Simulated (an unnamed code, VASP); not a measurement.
# One calculation of CdS, two programs

Contents of INCAR:

```
PREC     = Accurate       # precision mode
ENCUT    = 520            # plane-wave cutoff, eV
EDIFF    = 1E-6           # SCF threshold, eV
ISMEAR   = 0              # smearing method
SIGMA    = 0.01           # smearing width, eV
LREAL    = F              # projectors in reciprocal space
LASPH    = T              # aspherical terms in the spheres
NELM     = 60             # most SCF steps
ALGO     = Normal         # electronic algorithm
ISIF     = 2              # what is computed and relaxed
LWAVE    = F              # write WAVECAR
LCHARG   = T              # write CHGCAR
GGA      = PE             # functional
LELF     = T              # ELF
LVHAR    = T            
NBANDS   = 66             # bands
```

Contents of KPOINTS:

```
regular mesh
0
Gamma
  4 4 4
```

POSCAR

```
CdS
1.0
    6.2179509549      3.5899356576      0.0000000000
   -6.2179509549      3.5899356576      0.0000000000
    0.0000000000      0.0000000000      6.7522835993
Cd S
6 6
Direct
    0.3333333333      0.3333333333      0.9994127047
    0.3333333333      1.0000000000      0.4994127047
    0.6666666667      1.0000000000      0.9994127047
    0.6666666667      0.6666666667      0.4994127047
    0.0000000000      0.6666666667      0.9994127047
    0.0000000000      0.3333333333      0.4994127047
    0.3333333333      0.3333333333      0.3755872953
    0.3333333333      1.0000000000      0.8755872953
    0.6666666667      1.0000000000      0.3755872953
    0.6666666667      0.6666666667      0.8755872953
    0.0000000000      0.6666666667      0.3755872953
    0.0000000000      0.3333333333      0.8755872953
```

Input for the unnamed code:

```yaml
crystal:
  lattice:
    - [6.2179509549, 3.5899356576, 0.0]
    - [-6.2179509549, 3.5899356576, 0.0]
    - [0.0, 0.0, 6.7522835993]
  atoms:
    - { symbol: Cd, position: [0.3333333333, 0.3333333333, 0.9994127047] }
    - { symbol: Cd, position: [0.3333333333, 1.0, 0.4994127047] }
    - { symbol: S, position: [0.3333333333, 0.3333333333, 0.3755872953] }
    - { symbol: S, position: [0.3333333333, 1.0, 0.8755872953] }
    - { symbol: Cd, position: [0.6666666667, 1.0, 0.9994127047] }
    - { symbol: Cd, position: [0.6666666667, 0.6666666667, 0.4994127047] }
    - { symbol: S, position: [0.6666666667, 1.0, 0.3755872953] }
    - { symbol: S, position: [0.6666666667, 0.6666666667, 0.8755872953] }
    - { symbol: Cd, position: [0.0, 0.6666666667, 0.9994127047] }
    - { symbol: Cd, position: [0.0, 0.3333333333, 0.4994127047] }
    - { symbol: S, position: [0.0, 0.6666666667, 0.3755872953] }
    - { symbol: S, position: [0.0, 0.3333333333, 0.8755872953] }
basis:
  ecutwfc: 420
  ecutrho_ratio: 4
kpoints:
  mp_grid: { grid: [4, 4, 4] }
hamiltonian:
  xc: pbe
scf:
  occupations: { method: fixed }
output:
  forces: true
  stress: false
  eigenvalues: true
  core_levels:
    shells: { Cd: "3d", S: "2p" }
    counted_from: valence_top
    eps_inf: [5.844, 5.844, 6.035]
```

Alike in both runs: task single point; functional PBE; k mesh 4 × 4 × 4; no spin polarisation.

```csv
,VASP,unnamed code
version,VASP 6.6.1,unnamed code
potentials or method,"VASP PAW PBE potentials, release 64 (Cd, S)","scalar-relativistic, plane waves, PAW"
plane-wave cutoff (eV),520,420
occupations,"gaussian, width 0.01 eV",fixed
valence electrons in the cell,108,156
```

|  | VASP | unnamed code | unnamed code less VASP |
| --- | --- | --- | --- |
| gap on the k mesh at the Fermi level (eV) | 1.20 | 1.19 | -0.003 |
| least direct gap on the mesh (eV) | 1.20 | 1.19 | -0.003 |

VASP's potentials hold 108 valence electrons a cell and the unnamed code's 156, so a difference there can come from the potentials and not from the codes.

Time and hardware:

|  | unnamed code | VASP |
| --- | --- | --- |
| wall time | 83 s | not given |
| run on | 4 threads | 1 core |
| processor | Arm Neoverse N1 | Intel Xeon 6975P-C (Granite Rapids) |
| launch command | `dft run input.yaml --threads 4 --pin off --max-ram 10240MiB --backend cpu --events-out ev --progress --plain --runs-dir out` | `mpirun -np 1 vasp_std > vasp.out` |

Each time is that of a single run on a shared host, so it is rough. A run may also have computed things that aren't shown. The unnamed code was a development build.
